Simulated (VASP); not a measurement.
The system is ZnO.

```
Zn O
1.0
     2.68821    0.00000    0.00000
     0.00000    2.68821    0.00000
     0.00000    0.00000    2.68821
Zn O
1 1
Direct
  0.00000 0.00000 0.00000
  0.50000 0.50000 0.50000
```

* Program: VASP 6.6.1
* Task: relaxation of cell and atoms
* Functional: PBE0
* Potentials or basis: VASP PAW PBE potentials, release 64 (Zn, O)
* Cutoff: 800 eV
* k mesh: 5 × 5 × 5
* Occupations: fermi-dirac, width 0.05 eV
* Spin: no spin polarisation

At the start: pressure -7.4 GPa; volume 9.71 Å³/atom.

Problem. Where does the relaxation end?

Solution. Over 3 steps the energy falls by 9.7 meV/atom and the volume is 9.31 Å³/atom (-4.2 %); space group Pm-3m (No. 221, to 0.1 Å) before and after.

Step by step:
| step | energy change (eV) | largest force (eV/Å) | pressure (GPa) | volume (Å³) |
| --- | --- | --- | --- | --- |
| 1 | 0.0000 | 0.0000 | -7.37 | 19.43 |
| 2 | -0.0135 | 0.0000 | 4.60 | 18.20 |
| 3 | -0.0193 | 0.0000 | -0.02 | 18.62 |

Final structure:
```xyz
2
Lattice="2.6504 0.0000 0.0000 0.0000 2.6504 0.0000 0.0000 0.0000 2.6504" Properties=species:S:1:pos:R:3 pbc="T T T"
Zn    0.0000    0.0000    0.0000
O     1.3252    1.3252    1.3252
```

Caveat: the k points lie up to 0.47 Å⁻¹ apart in the final cell; the PAW data sets were made with another functional, which shifts forces and pressure a little.

The PBE0 cell relaxation behind this (2 atoms in its input) took 9.6 min on 8 MPI ranks of Intel Xeon Platinum 8375C (Ice Lake). Command: `mpirun -np 8 vasp_std > vasp.out`. The host was shared with other jobs.
